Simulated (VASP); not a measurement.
# Ga3As2P (P3m1) in VASP: notebook, part 2 of 2

VASP 6.6.1. The steps go on from the part before.

### Step 3. Single point, PBE

Contents of INCAR:

```
SYSTEM = Ga3As2P
PREC     = Accurate       ! precision mode
ENCUT    = 500            ! plane-wave cutoff, eV
EDIFF    = 1E-6           ! SCF threshold, eV
ISMEAR   = 0              ! smearing method
SIGMA    = 0.001          ! smearing width, eV
LREAL    = .FALSE.        ! projectors in reciprocal space
LASPH    = .TRUE.         ! aspherical terms in the spheres
NELM     = 120            ! most SCF steps
ALGO     = Normal         ! electronic algorithm
ISIF     = 2              ! what is computed and relaxed
LWAVE    = .FALSE.        ! write WAVECAR
LCHARG   = .FALSE.        ! write CHGCAR
GGA      = PE             ! functional
NBANDS   = 36             ! bands
GGA_COMPAT= .FALSE.
```

Contents of KPOINTS:

```
Automatic mesh
0
G
  6 6 2
  0 0 0
```

Contents of POSCAR:

```
Ga3As2P
1.0
    3.9572755277      0.0000000000      0.0000000000
   -1.9786377639      3.4271011368      0.0000000000
    0.0000000000      0.0000000000      9.6817786341
P As Ga
1 2 3
Direct
    0.0000000000      0.0000000000      0.0001135364
    0.3333333333      0.6666666667      0.3303854677
    0.6666666667      0.3333333333      0.6694581247
    0.3333333333      0.6666666667      0.0770846615
    0.6666666667      0.3333333333      0.4167669734
    0.0000000000      0.0000000000      0.7561912363
```

Potentials or basis: VASP PAW PBE potentials, release 64 (P, As, Ga_d).

Command:

```sh
$ cat potpaw_PBE.64/P/POTCAR potpaw_PBE.64/As/POTCAR potpaw_PBE.64/Ga_d/POTCAR > POTCAR
$ mpirun -np 1 vasp_std > vasp.out
```

OUTCAR:

```text
SYSTEM = Ga3As2P
   PREC = Accurate
   ENCUT = 500
   EDIFF = 1E-6
   ISMEAR = 0
   LREAL = .FALSE.
   LASPH = .TRUE.
   NELM = 120
   ISIF = 2
   GGA = PE

 ion  position               nearest neighbor table
   1  0.000  0.000  0.000-   6 2.36   4 2.40   4 2.40   4 2.40
   2  0.333  0.667  0.330-   5 2.43   5 2.43   5 2.43   4 2.45
   3  0.667  0.333  0.669-   6 2.43   6 2.43   6 2.43   5 2.45
   4  0.333  0.667  0.077-   1 2.40   1 2.40   1 2.40   2 2.45
   5  0.667  0.333  0.417-   2 2.43   2 2.43   2 2.43   3 2.45
   6  0.000  0.000  0.756-   1 2.36   3 2.43   3 2.43   3 2.43

  LATTYP: Found a hexagonal cell.
 ALAT       =     3.9572755277
 C/A-ratio  =     2.4465768346

  Lattice vectors:

 A1 = (   3.9572755277,   0.0000000000,   0.0000000000)
 A2 = (  -1.9786377639,   3.4271011368,   0.0000000000)
 A3 = (   0.0000000000,   0.0000000000,   9.6817786341)

Analysis of symmetry for initial positions (statically):
=====================================================================
 Subroutine PRICEL returns:
 Original cell was already a primitive cell.

 Routine SETGRP: Setting up the symmetry group for a
 hexagonal supercell.

 Subroutine GETGRP returns: Found  6 space group operations
 (whereof  6 operations were pure point group operations)
 out of a pool of 24 trial point group operations.

The static configuration has the point symmetry C_3v.

Analysis of symmetry for dynamics (positions and initial velocities):
=====================================================================
 Subroutine PRICEL returns:
 Original cell was already a primitive cell.

 Routine SETGRP: Setting up the symmetry group for a
 hexagonal supercell.

 Subroutine GETGRP returns: Found  6 space group operations
 (whereof  6 operations were pure point group operations)
 out of a pool of 24 trial point group operations.

The dynamic configuration has the point symmetry C_3v.

 Subroutine INISYM returns: Found  6 space group operations
 (whereof  6 operations are pure point group operations),
 and found     1 'primitive' translations

----------------------------------------------------------------------------------------

                                     Primitive cell

  volume of cell :     131.3041

  direct lattice vectors                    reciprocal lattice vectors
     3.957275528  0.000000000  0.000000000     0.252699109  0.145895899  0.000000000
    -1.978637764  3.427101137  0.000000000     0.000000000  0.291791797  0.000000000
     0.000000000  0.000000000  9.681778634     0.000000000  0.000000000  0.103286807

  length of vectors
     3.957275528  3.957275528  9.681778634     0.291791797  0.291791797  0.103286807

  position of ions in fractional coordinates (direct lattice)
     0.000000000  0.000000000  0.000113536
     0.333333333  0.666666667  0.330385468
     0.666666667  0.333333333  0.669458125
     0.333333333  0.666666667  0.077084662
     0.666666667  0.333333333  0.416766973
     0.000000000  0.000000000  0.756191236

  ion indices of the primitive-cell ions
   primitive index   ion index
                 1           1
                 2           2
                 3           3
                 4           4
                 5           5
                 6           6

[... 33 lines left out ...]
  0.333333  0.166667  0.000000     12.000000
  0.333333  0.333333  0.000000      2.000000
  0.000000  0.000000  0.500000      1.000000
  0.166667  0.000000  0.500000      6.000000
  0.333333  0.000000  0.500000      6.000000
  0.500000 -0.000000  0.500000      3.000000
  0.166667  0.166667  0.500000      6.000000
  0.333333  0.166667  0.500000     12.000000
  0.333333  0.333333  0.500000      2.000000
   k-points           NKPTS =     14   k-points in BZ     NKDIM =     14   number of bands    NBANDS=     36
   number of dos      NEDOS =    301   number of ions     NIONS =      6
   total plane-waves  NPLWV =  64800
   dimension x,y,z NGX =    30 NGY =   30 NGZ =   72
   dimension x,y,z NGXF=    60 NGYF=   60 NGZF=  144
   ions per type =               1   2   3
   NGX,Y,Z   is equivalent  to a cutoff of  12.60, 12.60, 12.36 a.u.
   NGXF,Y,Z  is equivalent  to a cutoff of  25.21, 25.21, 24.73 a.u.
 SYSTEM =  Ga3As2P
   PREC   = accura    normal or accurate (medium, high low for compatibility)
   ISTART =      0    job   : 0-new  1-cont  2-samecut
   ICHARG =      2    charge: 1-file 2-atom 10-const
   ISPIN  =      1    spin polarized calculation?
   LNONCOLLINEAR =      F non collinear calculations
   LSORBIT =      F    spin-orbit coupling
   LASPH  =      T    aspherical Exc in radial PAW
   ENCUT  =  500.0 eV  36.75 Ry    6.06 a.u.   7.22  7.22 17.65*2*pi/ulx,y,z
   NELM   =    120;   NELMIN=  2; NELMDL= -5     # of ELM steps
   EDIFF  = 0.1E-05   stopping-criterion for ELM
   LREAL  =      F    real-space projection
   EDIFFG = 0.1E-04   stopping-criterion for IOM
   NSW    =      0    number of steps for IOM
   IBRION =     -1    ionic relax: 0-MD 1-quasi-New 2-CG
   NFREE  =      0    steps in history (QN), initial steepest desc. (CG)
   ISIF   =      2    stress and relaxation
   ISYM   =      2    0-nonsym 1-usesym 2-fastsym
   POTIM  = 0.5000    time-step for ionic-motion
   TEBEG  =    0.0;   TEEND  =   0.0 temperature during run
   PSTRESS=    0.0 pullay stress
   NELECT =      54.0000    total number of electrons
   NUPDOWN=      -1.0000    fix difference up-down
   EMIN   =  10.00;   EMAX   =-10.00  energy-range for DOS
   EFERMI =   0.00;   METHOD = LEGACY
   ISMEAR =     0;   SIGMA  =   0.00  broadening in eV -4-tet -1-fermi 0-gaus
   EFERMI_NEDOS =   21; number of points for ismear=-14 and -15
   IALGO  =     38    algorithm
   IMIX   =      4    mixing-type and parameters
     AMIX     =   0.40;   BMIX     =  1.00
     AMIX_MAG =   1.60;   BMIX_MAG =  1.00
  volume/ion in A,a.u.               =      21.88       147.68
  Fermi-wavevector in a.u.,A,eV,Ry     =   1.217437  2.300623 20.165926  1.482154
  Thomas-Fermi vector in A             =   2.352758
   LORBIT       =      0    0 simple, 1 ext, 2 COOP (PROOUT), +10 PAW based schemes
   GGA     = PE    functional components
   LHFCALC =     F    Hartree Fock is set to
   AEXX    =    0.0000 exact exchange contribution
   IVDW    =     0    specifies the selected vdW correction
   LEPSILON=     F    determine dielectric tensor
   LRPA    =     F    only Hartree local field effects (RPA)
 non-spin polarized calculation
 Gauss-broadening in eV      SIGMA  =   0.00
  energy-cutoff  :      500.00
  volume of cell :      131.30
 maximum number of plane-waves:      3375
 NGX is ok and might be reduce to    30
   NGX = 15   NGY = 15   NGZ = 35

 number of electron      54.0000018 magnetization

 Free energy of the ion-electron system (eV)
  ---------------------------------------------------
  ext. energy  EPLUGINS =         0.00000000
  ---------------------------------------------------
  free energy    TOTEN  =       -25.54041347 eV

  energy without entropy =      -25.54041347  energy(sigma->0) =      -25.54041347

 E-fermi :   4.2164     XC(G=0):  -9.6478

 val. band max:        4.1920831712   @ k =   0.0000   0.0000   0.0000
 cond. band min:       5.0035043364   @ k =   0.0000   0.0000   0.0000
 fundamental gap:      0.8114211652
 Fermi energy:         4.2163707132

 k-point     1 :       0.0000    0.0000    0.0000
  band No.  band energies     occupation
      1     -10.7379      2.00000
      2     -10.6765      2.00000
      3     -10.6765      2.00000
      4     -10.6270      2.00000
      5     -10.6098      2.00000
      6     -10.6098      2.00000
[... 535 lines left out ...]
     35      10.5710      0.00000
     36      10.6987      0.00000

------------------------ aborting loop because EDIFF is reached ----------------------------------------

  FORCE on cell =-STRESS in cart. coord.  units (eV):
  Direction    XX          YY          ZZ          XY          YZ          ZX
  --------------------------------------------------------------------------------------
  -------------------------------------------------------------------------------------
  Total        2.2945554      2.2945554      2.2634641     -0.0000000     -0.0000000      0.0000000
  in kB       27.9982425     27.9982425     27.6188649     -0.0000000     -0.0000000      0.0000000
  external PRESSURE =      27.8717833 kB  Pullay stress =       0.0000000 kB

 VOLUME and BASIS-vectors are now :
 -----------------------------------------------------------------------------
  energy-cutoff  :      500.00
  volume of cell :      131.30
      direct lattice vectors                 reciprocal lattice vectors
     3.957275528  0.000000000  0.000000000     0.252699109  0.145895899  0.000000000
    -1.978637764  3.427101137  0.000000000     0.000000000  0.291791797  0.000000000
     0.000000000  0.000000000  9.681778634     0.000000000  0.000000000  0.103286807

 POSITION                                       TOTAL-FORCE (eV/Angst)
 -----------------------------------------------------------------------------------
      0.00000      0.00000      0.00110         0.000000     -0.000000      0.020346
     -0.00000      2.28473      3.19872         0.000000     -0.000000     -0.019850
      1.97864      1.14237      6.48155         0.000000      0.000000     -0.007385
     -0.00000      2.28473      0.74632        -0.000000     -0.000000     -0.062597
      1.97864      1.14237      4.03505        -0.000000      0.000000      0.011098
      0.00000      0.00000      7.32128         0.000000     -0.000000      0.058389
 -----------------------------------------------------------------------------------
    total drift:                               -0.000000     -0.000000     -0.000634

  FREE ENERGIE OF THE ION-ELECTRON SYSTEM (eV)
  ---------------------------------------------------
  free  energy   TOTEN  =       -25.5404134735 eV

  energy  without entropy=      -25.5404134735  energy(sigma->0) =      -25.54041347
```

Run time: 90 s. Hardware: 1 thread of Intel Xeon (Emerald Rapids), shared host; peak memory 0.26 GiB.

What came out:

- Free energy: -25.5404 eV
- Pressure: 2.8 GPa
- Largest force: 0.063 eV/Å
- Band gap on the k mesh: 0.81 eV

Forces in eV/Å, atoms in the order of the input:
```
P    0.000  0.000  0.020
As   0.000  0.000 -0.020
As   0.000  0.000 -0.007
Ga   0.000  0.000 -0.063
Ga   0.000  0.000  0.011
Ga   0.000  0.000  0.058
```

### Step 4. Single point, PBE

Contents of INCAR:

```
SYSTEM = Ga3As2P
PREC = Accurate ; ENCUT = 500
EDIFF = 1E-6 ; ISMEAR = 1
SIGMA = 0.5 ; LREAL = .False.
LASPH = .True. ; NELM = 120
ALGO = Normal ; ISIF = 2
LWAVE = .False. ; LCHARG = .False.
GGA = PE ; NBANDS = 36
GGA_COMPAT = .False.
```

Contents of KPOINTS:

```
Automatic mesh
0
Gamma
  6 6 2
  0 0 0
```

POSCAR is that of step 3.

Potentials or basis: VASP PAW PBE potentials, release 64 (P, As, Ga_d).

Command:

```sh
$ cat potpaw_PBE.64/P/POTCAR potpaw_PBE.64/As/POTCAR potpaw_PBE.64/Ga_d/POTCAR > POTCAR
$ mpirun -np 1 vasp_std > vasp.out
```

OUTCAR:

```text
SYSTEM = Ga3As2P
   PREC = Accurate
   ENCUT = 500
   EDIFF = 1E-6
   ISMEAR = 1
   LREAL = .False.
   LASPH = .True.
   NELM = 120
   ISIF = 2
   GGA = PE

 ion  position               nearest neighbor table
   1  0.000  0.000  0.000-   6 2.36   4 2.40   4 2.40   4 2.40
   2  0.333  0.667  0.330-   5 2.43   5 2.43   5 2.43   4 2.45
   3  0.667  0.333  0.669-   6 2.43   6 2.43   6 2.43   5 2.45
   4  0.333  0.667  0.077-   1 2.40   1 2.40   1 2.40   2 2.45
   5  0.667  0.333  0.417-   2 2.43   2 2.43   2 2.43   3 2.45
   6  0.000  0.000  0.756-   1 2.36   3 2.43   3 2.43   3 2.43

  LATTYP: Found a hexagonal cell.
 ALAT       =     3.9572755277
 C/A-ratio  =     2.4465768346

  Lattice vectors:

 A1 = (   3.9572755277,   0.0000000000,   0.0000000000)
 A2 = (  -1.9786377639,   3.4271011368,   0.0000000000)
 A3 = (   0.0000000000,   0.0000000000,   9.6817786341)

Analysis of symmetry for initial positions (statically):
=====================================================================
 Subroutine PRICEL returns:
 Original cell was already a primitive cell.

 Routine SETGRP: Setting up the symmetry group for a
 hexagonal supercell.

 Subroutine GETGRP returns: Found  6 space group operations
 (whereof  6 operations were pure point group operations)
 out of a pool of 24 trial point group operations.

The static configuration has the point symmetry C_3v.

Analysis of symmetry for dynamics (positions and initial velocities):
=====================================================================
 Subroutine PRICEL returns:
 Original cell was already a primitive cell.

 Routine SETGRP: Setting up the symmetry group for a
 hexagonal supercell.

 Subroutine GETGRP returns: Found  6 space group operations
 (whereof  6 operations were pure point group operations)
 out of a pool of 24 trial point group operations.

[... 117 lines left out ...]
     AMIX_MAG =   1.60;   BMIX_MAG =  1.00
  volume/ion in A,a.u.               =      21.88       147.68
  Fermi-wavevector in a.u.,A,eV,Ry     =   1.217437  2.300623 20.165926  1.482154
  Thomas-Fermi vector in A             =   2.352758
   LORBIT       =      0    0 simple, 1 ext, 2 COOP (PROOUT), +10 PAW based schemes
   GGA     = PE    functional components
   LHFCALC =     F    Hartree Fock is set to
   AEXX    =    0.0000 exact exchange contribution
   IVDW    =     0    specifies the selected vdW correction
   LEPSILON=     F    determine dielectric tensor
   LRPA    =     F    only Hartree local field effects (RPA)
 non-spin polarized calculation
 Methfessel and Paxton  Order N= 1 SIGMA  =   0.50
  energy-cutoff  :      500.00
  volume of cell :      131.30
 maximum number of plane-waves:      3375
 NGX is ok and might be reduce to    30
   NGX = 15   NGY = 15   NGZ = 35

 number of electron      54.0000018 magnetization

 Free energy of the ion-electron system (eV)
  ---------------------------------------------------
  ext. energy  EPLUGINS =         0.00000000
  ---------------------------------------------------
  free energy    TOTEN  =       -25.53342216 eV

  energy without entropy =      -25.55584971  energy(sigma->0) =      -25.54089801

 E-fermi :   4.3092     XC(G=0):  -9.6477

 val. band max:        4.1908877724   @ k =   0.0000   0.0000   0.0000
 cond. band min:       5.0038120678   @ k =   0.0000   0.0000   0.0000
 fundamental gap:      0.8129242953
 Fermi energy:         4.3092132426

 k-point     1 :       0.0000    0.0000    0.0000
  band No.  band energies     occupation
      1     -10.7369      2.00000
      2     -10.6755      2.00000
      3     -10.6755      2.00000
      4     -10.6274      2.00000
      5     -10.6089      2.00000
      6     -10.6089      2.00000
[... 535 lines left out ...]
     35      10.5705     -0.00000
     36      10.6972     -0.00000

------------------------ aborting loop because EDIFF is reached ----------------------------------------

  FORCE on cell =-STRESS in cart. coord.  units (eV):
  Direction    XX          YY          ZZ          XY          YZ          ZX
  --------------------------------------------------------------------------------------
  -------------------------------------------------------------------------------------
  Total        2.2642600      2.2642600      2.2411908     -0.0000000      0.0000000     -0.0000000
  in kB       27.6285775     27.6285775     27.3470855     -0.0000000      0.0000000     -0.0000000
  external PRESSURE =      27.5347468 kB  Pullay stress =       0.0000000 kB

 VOLUME and BASIS-vectors are now :
 -----------------------------------------------------------------------------
  energy-cutoff  :      500.00
  volume of cell :      131.30
      direct lattice vectors                 reciprocal lattice vectors
     3.957275528  0.000000000  0.000000000     0.252699109  0.145895899  0.000000000
    -1.978637764  3.427101137  0.000000000     0.000000000  0.291791797  0.000000000
     0.000000000  0.000000000  9.681778634     0.000000000  0.000000000  0.103286807

 POSITION                                       TOTAL-FORCE (eV/Angst)
 -----------------------------------------------------------------------------------
      0.00000      0.00000      0.00110        -0.000000      0.000000      0.014930
     -0.00000      2.28473      3.19872         0.000000     -0.000000     -0.023790
      1.97864      1.14237      6.48155        -0.000000      0.000000     -0.016693
     -0.00000      2.28473      0.74632         0.000000     -0.000000     -0.059216
      1.97864      1.14237      4.03505         0.000000     -0.000000      0.017818
      0.00000      0.00000      7.32128        -0.000000      0.000000      0.066951
 -----------------------------------------------------------------------------------
    total drift:                               -0.000000     -0.000000     -0.000607

  FREE ENERGIE OF THE ION-ELECTRON SYSTEM (eV)
  ---------------------------------------------------
  free  energy   TOTEN  =       -25.5334221640 eV

  energy  without entropy=      -25.5558497107  energy(sigma->0) =      -25.54089801
```

OSZICAR:

```text
N       E                     dE             d eps       ncg     rms          rms(c)
DAV:   1     0.414446144708E+03    0.41445E+03   -0.24398E+04  1048   0.211E+03
DAV:   2     0.352108652017E+02   -0.37924E+03   -0.36537E+03  1064   0.513E+02
DAV:   3    -0.232806357668E+02   -0.58492E+02   -0.57102E+02  1192   0.150E+02
DAV:   4    -0.260471573129E+02   -0.27665E+01   -0.27512E+01  1228   0.332E+01
DAV:   5    -0.261214712926E+02   -0.74314E-01   -0.74143E-01  1276   0.533E+00    0.586E+00
DAV:   6    -0.255890454412E+02    0.53243E+00   -0.90610E-01  1400   0.123E+01    0.342E+00
DAV:   7    -0.255314323696E+02    0.57613E-01   -0.51610E-01  1196   0.369E+00    0.124E+00
DAV:   8    -0.255331546550E+02   -0.17223E-02   -0.10040E-01  1320   0.419E+00    0.213E-01
DAV:   9    -0.255328361483E+02    0.31851E-03   -0.13377E-02  1340   0.249E+00    0.104E-01
DAV:  10    -0.255330849542E+02   -0.24881E-03   -0.21449E-03  1312   0.721E-01    0.610E-02
DAV:  11    -0.255333966027E+02   -0.31165E-03   -0.70527E-04  1184   0.211E-01    0.199E-02
DAV:  12    -0.255334077832E+02   -0.11181E-04   -0.12521E-04  1332   0.154E-01    0.116E-02
DAV:  13    -0.255334205385E+02   -0.12755E-04   -0.26325E-05  1124   0.873E-02    0.399E-03
DAV:  14    -0.255334218453E+02   -0.13067E-05   -0.81480E-06  1332   0.330E-02    0.149E-03
DAV:  15    -0.255334221640E+02   -0.31871E-06   -0.96170E-07   724   0.708E-03
   1 F= -.25533422E+02 E0= -.25540898E+02  d E =0.224275E-01
```

Run time: 98 s. Hardware: 1 thread of Intel Xeon 8481C, shared host; peak memory 0.26 GiB.

Results:

```
Free energy            : -25.5334 eV
Pressure               : 2.8 GPa
Largest force          : 0.067 eV/Å
Band gap on the k mesh : 0.81 eV
```

Forces in eV/Å, atoms in the order of the input:
```
P    0.000  0.000  0.015
As   0.000  0.000 -0.024
As   0.000  0.000 -0.017
Ga   0.000  0.000 -0.059
Ga   0.000  0.000  0.018
Ga   0.000  0.000  0.067
```

### Step 5. Summary

| smearing | gap on the mesh (eV) | pressure (GPa) | largest force (eV/Å) |
| --- | --- | --- | --- |
| gaussian 0.01 eV | 0.81 | 2.8 | 0.06 |
| gaussian 0.001 eV | 0.81 | 2.8 | 0.06 |
| methfessel-paxton 0.5 eV | 0.81 | 2.8 | 0.07 |

Alike in all rows: task single point; level PBE; potentials or basis VASP PAW PBE potentials, release 64 (P, As, Ga_d); no spin polarisation; cell as given; k mesh 6 × 6 × 2; cutoff (eV) 500.

Total energies depend on the potentials used, so only differences within one code and one set of settings carry meaning.
